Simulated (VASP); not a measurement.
# MoSe3 (Pm-3m) in VASP: single point with PBE+U

Aim: the single point of MoSe3 with PBE+U.

All numbers are computed with VASP 6.6.1; they aren't measurements. Logs are shortened: lines on timing, memory, paths and dates and some standing lists are left out, and cuts for length are marked.

### 1 The cell of the first run

The structure is cubic, space group Pm-3m (No. 221). Conventional cell: a = 4.822 Å, b = 4.822 Å, c = 4.822 Å, α = 90.00°, β = 90.00°, γ = 90.00°. Within 3.2 Å of Mo (site symmetry m-3m) lie 6 Se at 2.41 Å. Se (site symmetry 4/mmm) has 2 Mo at 2.41 Å within 3.2 Å.

### 2 Single point, PBE+U, collinear spin, ferromagnetic start

Contents of INCAR:

```
ALGO = Normal ; EDIFF = 1E-7
ENCUT = 520 ; GGA = PE
ISIF = 2 ; ISMEAR = 0
ISPIN = 2 ; LASPH = T
LCHARG = T ; LDAU = T
LDAUJ = 0 0 ; LDAUL = 2 -1
LDAUPRINT = 1 ; LDAUTYPE = 2
LDAUU = 4.38 0 ; LELF = T
LMAXMIX = 4 ; LORBIT = 11
LREAL = F ; LVHAR = T
LWAVE = F ; MAGMOM = 1 0 0 0
NBANDS = 28 ; NELM = 150
PREC = Accurate ; SIGMA = 0.1
```

Contents of KPOINTS:

```
k-points
0
Gamma
  4 4 4
```

Contents of POSCAR:

```
MoSe3
1.0
    4.8218001669      0.0000000000      0.0000000000
    0.0000000000      4.8218001669      0.0000000000
    0.0000000000      0.0000000000      4.8218001669
Mo Se
1 3
Direct
    0.0000000000      0.0000000000      0.0000000000
    0.0000000000      0.0000000000      0.5000000000
    0.0000000000      0.5000000000      0.0000000000
    0.5000000000      0.0000000000      0.0000000000
```

Potentials or basis: VASP PAW PBE potentials, release 64 (Mo_sv, Se).

Started as:

```
$ cat potpaw_PBE.64/Mo_sv/POTCAR potpaw_PBE.64/Se/POTCAR > POTCAR
$ mpirun -np 1 vasp_std > vasp.out
```

OUTCAR:

```text
EDIFF = 1E-7
   ENCUT = 520
   GGA = PE
   ISIF = 2
   ISMEAR = 0
   ISPIN = 2
   LASPH = T
   LORBIT = 11
   LREAL = F
   NELM = 150
   PREC = Accurate

 ion  position               nearest neighbor table
   1  0.000  0.000  0.000-   2 2.41   3 2.41   4 2.41   2 2.41   3 2.41   4 2.41
   2  0.000  0.000  0.500-   1 2.41   1 2.41
   3  0.000  0.500  0.000-   1 2.41   1 2.41
   4  0.500  0.000  0.000-   1 2.41   1 2.41

  LATTYP: Found a simple cubic cell.
 ALAT       =     4.8218001669

  Lattice vectors:

 A1 = (   4.8218001669,   0.0000000000,   0.0000000000)
 A2 = (   0.0000000000,   4.8218001669,   0.0000000000)
 A3 = (   0.0000000000,   0.0000000000,   4.8218001669)

Analysis of symmetry for initial positions (statically):
=====================================================================
 Subroutine PRICEL returns:
 Original cell was already a primitive cell.

 Routine SETGRP: Setting up the symmetry group for a
 simple cubic supercell.

 Subroutine GETGRP returns: Found 48 space group operations
 (whereof 48 operations were pure point group operations)
 out of a pool of 48 trial point group operations.

The static configuration has the point symmetry O_h .

Analysis of symmetry for dynamics (positions and initial velocities):
=====================================================================
 Subroutine PRICEL returns:
 Original cell was already a primitive cell.

 Routine SETGRP: Setting up the symmetry group for a
 simple cubic supercell.

 Subroutine GETGRP returns: Found 48 space group operations
 (whereof 48 operations were pure point group operations)
 out of a pool of 48 trial point group operations.

The dynamic configuration has the point symmetry O_h .

Analysis of structural, dynamic, and magnetic symmetry:
=====================================================================
 Subroutine PRICEL returns:
 Original cell was already a primitive cell.

 Routine SETGRP: Setting up the symmetry group for a
 simple cubic supercell.

 Subroutine GETGRP returns: Found 48 space group operations
 (whereof 48 operations were pure point group operations)
 out of a pool of 48 trial point group operations.

The overall configuration has the point symmetry O_h .

 Subroutine INISYM returns: Found 48 space group operations
 (whereof 48 operations are pure point group operations),
 and found     1 'primitive' translations

----------------------------------------------------------------------------------------

                                     Primitive cell

  volume of cell :     112.1057

  direct lattice vectors                    reciprocal lattice vectors
     4.821800167  0.000000000  0.000000000     0.207391423  0.000000000  0.000000000
     0.000000000  4.821800167  0.000000000     0.000000000  0.207391423  0.000000000
     0.000000000  0.000000000  4.821800167     0.000000000  0.000000000  0.207391423

  length of vectors
     4.821800167  4.821800167  4.821800167     0.207391423  0.207391423  0.207391423

  position of ions in fractional coordinates (direct lattice)
     0.000000000  0.000000000  0.000000000
     0.000000000  0.000000000  0.500000000
     0.000000000  0.500000000  0.000000000
     0.500000000  0.000000000  0.000000000

  ion indices of the primitive-cell ions
   primitive index   ion index
                 1           1
                 2           2
                 3           3
                 4           4

----------------------------------------------------------------------------------------

 KPOINTS: k-points

Automatic generation of k-mesh.
 Grid dimensions read from file:
 generate k-points for:    4    4    4

 Generating k-lattice:

  Cartesian coordinates                     Fractional coordinates (reciprocal lattice)
     0.051847856  0.000000000  0.000000000     0.250000000  0.000000000  0.000000000
     0.000000000  0.051847856  0.000000000     0.000000000  0.250000000  0.000000000
     0.000000000  0.000000000  0.051847856     0.000000000  0.000000000  0.250000000

  Length of vectors
     0.051847856  0.051847856  0.051847856

  Shift w.r.t. Gamma in fractional coordinates (k-lattice)
     0.000000000  0.000000000  0.000000000
[... 19 lines left out ...]
   number of dos      NEDOS =    301   number of ions     NIONS =      4
   total plane-waves  NPLWV =  46656
   dimension x,y,z NGX =    36 NGY =   36 NGZ =   36
   dimension x,y,z NGXF=    72 NGYF=   72 NGZF=   72
   ions per type =               1   3
   NGX,Y,Z   is equivalent  to a cutoff of  12.41, 12.41, 12.41 a.u.
   NGXF,Y,Z  is equivalent  to a cutoff of  24.82, 24.82, 24.82 a.u.
 SYSTEM =  unknown system
   PREC   = accura    normal or accurate (medium, high low for compatibility)
   ISTART =      0    job   : 0-new  1-cont  2-samecut
   ICHARG =      2    charge: 1-file 2-atom 10-const
   ISPIN  =      2    spin polarized calculation?
   LNONCOLLINEAR =      F non collinear calculations
   LSORBIT =      F    spin-orbit coupling
   LASPH  =      T    aspherical Exc in radial PAW
   ENCUT  =  520.0 eV  38.22 Ry    6.18 a.u.   8.97  8.97  8.97*2*pi/ulx,y,z
   NELM   =    150;   NELMIN=  2; NELMDL= -5     # of ELM steps
   EDIFF  = 0.1E-06   stopping-criterion for ELM
   LREAL  =      F    real-space projection
   EDIFFG = 0.1E-05   stopping-criterion for IOM
   NSW    =      0    number of steps for IOM
   IBRION =     -1    ionic relax: 0-MD 1-quasi-New 2-CG
   NFREE  =      0    steps in history (QN), initial steepest desc. (CG)
   ISIF   =      2    stress and relaxation
   ISYM   =      2    0-nonsym 1-usesym 2-fastsym
   POTIM  = 0.5000    time-step for ionic-motion
   TEBEG  =    0.0;   TEEND  =   0.0 temperature during run
   PSTRESS=    0.0 pullay stress
   NELECT =      32.0000    total number of electrons
   NUPDOWN=      -1.0000    fix difference up-down
   EMIN   =  10.00;   EMAX   =-10.00  energy-range for DOS
   EFERMI =   0.00;   METHOD = LEGACY
   ISMEAR =     0;   SIGMA  =   0.10  broadening in eV -4-tet -1-fermi 0-gaus
   EFERMI_NEDOS =   21; number of points for ismear=-14 and -15
   IALGO  =     38    algorithm
   IMIX   =      4    mixing-type and parameters
     AMIX     =   0.40;   BMIX     =  1.00
     AMIX_MAG =   1.60;   BMIX_MAG =  1.00
  volume/ion in A,a.u.               =      28.03       189.13
  Fermi-wavevector in a.u.,A,eV,Ry     =   1.077909  2.036954 15.808457  1.161889
  Thomas-Fermi vector in A             =   2.213834
   LORBIT       =     11    0 simple, 1 ext, 2 COOP (PROOUT), +10 PAW based schemes
 LDA+U is selected, type is set to LDAUTYPE =  2
   angular momentum for each species LDAUL =     2   -1
   U (eV)           for each species LDAUU =   4.4  0.0
   J (eV)           for each species LDAUJ =   0.0  0.0
   GGA     = PE    functional components
   LHFCALC =     F    Hartree Fock is set to
   AEXX    =    0.0000 exact exchange contribution
   IVDW    =     0    specifies the selected vdW correction
   LEPSILON=     F    determine dielectric tensor
   LRPA    =     F    only Hartree local field effects (RPA)
 spin polarized calculation
 Gauss-broadening in eV      SIGMA  =   0.10
  energy-cutoff  :      520.00
  volume of cell :      112.11
 maximum number of plane-waves:      3050
 NGX is ok and might be reduce to    36
   NGX = 17   NGY = 17   NGZ = 17

 number of electron      31.9999999 magnetization      -0.0000296

atom =   1  type =  1  l = 2

 onsite density matrix

spin component  1

  0.3794  0.0000  0.0000  0.0000 -0.0000
  0.0000  0.3794 -0.0000  0.0000  0.0000
  0.0000 -0.0000  0.3950  0.0000 -0.0000
  0.0000  0.0000  0.0000  0.3794 -0.0000
 -0.0000  0.0000 -0.0000 -0.0000  0.3950

spin component  2

  0.3792  0.0000  0.0000  0.0000 -0.0000
  0.0000  0.3792 -0.0000  0.0000  0.0000
  0.0000 -0.0000  0.3950  0.0000 -0.0000
  0.0000  0.0000  0.0000  0.3792 -0.0000
 -0.0000  0.0000 -0.0000 -0.0000  0.3950

 occupancies and eigenvectors

  o =  0.3792  v =  0.0000  0.0000  0.0000  0.0000  0.0000  0.0000  0.9916 -0.0000  0.1290 -0.0000      0.0000  0.0000  0.0000  0.0000  0.0000  0.0000  0.0000  0.0000  0.0000  0.0000
  o =  0.3792  v =  0.0000  0.0000  0.0000  0.0000  0.0000  0.0000 -0.1290  0.0000  0.9916  0.0000      0.0000  0.0000  0.0000  0.0000  0.0000  0.0000  0.0000  0.0000  0.0000  0.0000
  o =  0.3792  v =  0.0000  0.0000  0.0000  0.0000  0.0000  1.0000  0.0000  0.0000  0.0000  0.0000      0.0000  0.0000  0.0000  0.0000  0.0000  0.0000  0.0000  0.0000  0.0000  0.0000
  o =  0.3794  v =  0.0000 -0.9948 -0.0000 -0.1014 -0.0000  0.0000  0.0000  0.0000  0.0000  0.0000      0.0000  0.0000  0.0000  0.0000  0.0000  0.0000  0.0000  0.0000  0.0000  0.0000
  o =  0.3794  v =  0.0000  0.1014 -0.0000 -0.9948  0.0000  0.0000  0.0000  0.0000  0.0000  0.0000      0.0000  0.0000  0.0000  0.0000  0.0000  0.0000  0.0000  0.0000  0.0000  0.0000
  o =  0.3794  v =  1.0000  0.0000  0.0000  0.0000  0.0000  0.0000  0.0000  0.0000  0.0000  0.0000      0.0000  0.0000  0.0000  0.0000  0.0000  0.0000  0.0000  0.0000  0.0000  0.0000
  o =  0.3950  v =  0.0000  0.0000  0.0000  0.0000  0.0000  0.0000 -0.0000 -0.0000  0.0000 -1.0000      0.0000  0.0000  0.0000  0.0000  0.0000  0.0000  0.0000  0.0000  0.0000  0.0000
  o =  0.3950  v =  0.0000  0.0000  0.0000  0.0000  0.0000  0.0000 -0.0000 -1.0000 -0.0000  0.0000      0.0000  0.0000  0.0000  0.0000  0.0000  0.0000  0.0000  0.0000  0.0000  0.0000
  o =  0.3950  v =  0.0000  0.0000 -0.0000 -0.0000 -1.0000  0.0000  0.0000  0.0000  0.0000  0.0000      0.0000  0.0000  0.0000  0.0000  0.0000  0.0000  0.0000  0.0000  0.0000  0.0000
  o =  0.3950  v =  0.0000  0.0000 -1.0000  0.0000  0.0000  0.0000  0.0000  0.0000  0.0000  0.0000      0.0000  0.0000  0.0000  0.0000  0.0000  0.0000  0.0000  0.0000  0.0000  0.0000

 number of electron      31.9999999 magnetization       0.0000230

 Free energy of the ion-electron system (eV)
  ---------------------------------------------------
  ext. energy  EPLUGINS =         0.00000000
  ---------------------------------------------------
  free energy    TOTEN  =       -15.40592840 eV

  energy without entropy =      -15.40573426  energy(sigma->0) =      -15.40583133

 E-fermi :   3.0208     XC(G=0):  -8.6244

 val. band max:        2.8119766022   @ k =   0.0000   0.0000   0.0000
 cond. band min:       3.2327841537   @ k =   0.2500   0.2500   0.2500
 fundamental gap:      0.4208075515
 Fermi energy:         3.0207790584

 spin component 1

 k-point     1 :       0.0000    0.0000    0.0000
  band No.  band energies     occupation
      1     -59.6910      1.00000
      2     -33.8004      1.00000
      3     -33.8004      1.00000
      4     -33.8004      1.00000
      5     -11.1671      1.00000
      6      -9.6894      1.00000
[... 299 lines left out ...]
     27      12.4779      0.00000
     28      12.4779      0.00000
 Fermi energy:         3.0207790584

 spin component 2

 k-point     1 :       0.0000    0.0000    0.0000
  band No.  band energies     occupation
      1     -59.6905      1.00000
      2     -33.7999      1.00000
      3     -33.7999      1.00000
      4     -33.7999      1.00000
      5     -11.1672      1.00000
      6      -9.6896      1.00000
[... 299 lines left out ...]
     27      12.4778      0.00000
     28      12.4778      0.00000

------------------------ aborting loop because EDIFF is reached ----------------------------------------

  FORCE on cell =-STRESS in cart. coord.  units (eV):
  Direction    XX          YY          ZZ          XY          YZ          ZX
  --------------------------------------------------------------------------------------
  -------------------------------------------------------------------------------------
  Total        5.1611204      5.1611204      5.1611204      0.0000000      0.0000000     -0.0000000
  in kB       73.7610255     73.7610255     73.7610255      0.0000000      0.0000000     -0.0000000
  external PRESSURE =      73.7610255 kB  Pullay stress =       0.0000000 kB

 VOLUME and BASIS-vectors are now :
 -----------------------------------------------------------------------------
  energy-cutoff  :      520.00
  volume of cell :      112.11
      direct lattice vectors                 reciprocal lattice vectors
     4.821800167  0.000000000  0.000000000     0.207391423  0.000000000  0.000000000
     0.000000000  4.821800167  0.000000000     0.000000000  0.207391423  0.000000000
     0.000000000  0.000000000  4.821800167     0.000000000  0.000000000  0.207391423

 POSITION                                       TOTAL-FORCE (eV/Angst)
 -----------------------------------------------------------------------------------
      0.00000      0.00000      0.00000         0.000000      0.000000      0.000000
      0.00000      0.00000      2.41090         0.000000      0.000000      0.000000
      0.00000      2.41090      0.00000         0.000000      0.000000      0.000000
      2.41090      0.00000      0.00000         0.000000      0.000000      0.000000
 -----------------------------------------------------------------------------------
    total drift:                                0.000000     -0.000000     -0.000000

  FREE ENERGIE OF THE ION-ELECTRON SYSTEM (eV)
  ---------------------------------------------------
  free  energy   TOTEN  =       -15.4059284020 eV

  energy  without entropy=      -15.4057342645  energy(sigma->0) =      -15.40583133

 total charge

# of ion       s       p       d       tot
------------------------------------------
    1        2.309   6.235   3.804  12.348
    2        1.470   2.362   0.044   3.875
    3        1.470   2.362   0.044   3.875
    4        1.470   2.362   0.044   3.875
--------------------------------------------------
tot          6.718  13.322   3.935  23.974

 magnetization (x)

# of ion       s       p       d       tot
------------------------------------------
    1        0.000   0.000   0.001   0.001
    2       -0.000  -0.000   0.000  -0.000
    3       -0.000  -0.000   0.000  -0.000
    4       -0.000  -0.000   0.000  -0.000
--------------------------------------------------
tot         -0.000  -0.000   0.001   0.000
```

Run time: 60 s. Hardware: 1 thread of Intel Xeon Platinum 8259CL at 2.50GHz (Skylake/Cascade Lake), shared host; peak memory 0.25 GiB.

What came out:

- Free energy: -15.4059 eV
- Pressure: 7.4 GPa
- Band gap on the k mesh: zero (filled and empty bands overlap)
- Net moment: 0.00 μB per cell
- Valence electrons inside the program's atomic spheres: Mo 12.35; Se 3.88

Eigenvalues of the final occupation matrices:
| site | spin | trace | eigenvalues |
| --- | --- | --- | --- |
| site 1 d | 1 | 1.93 | 0.38 0.38 0.38 0.40 0.40 |
| site 1 d | 2 | 1.93 | 0.38 0.38 0.38 0.40 0.40 |

The state reached can hang on the start; a lower one may exist.
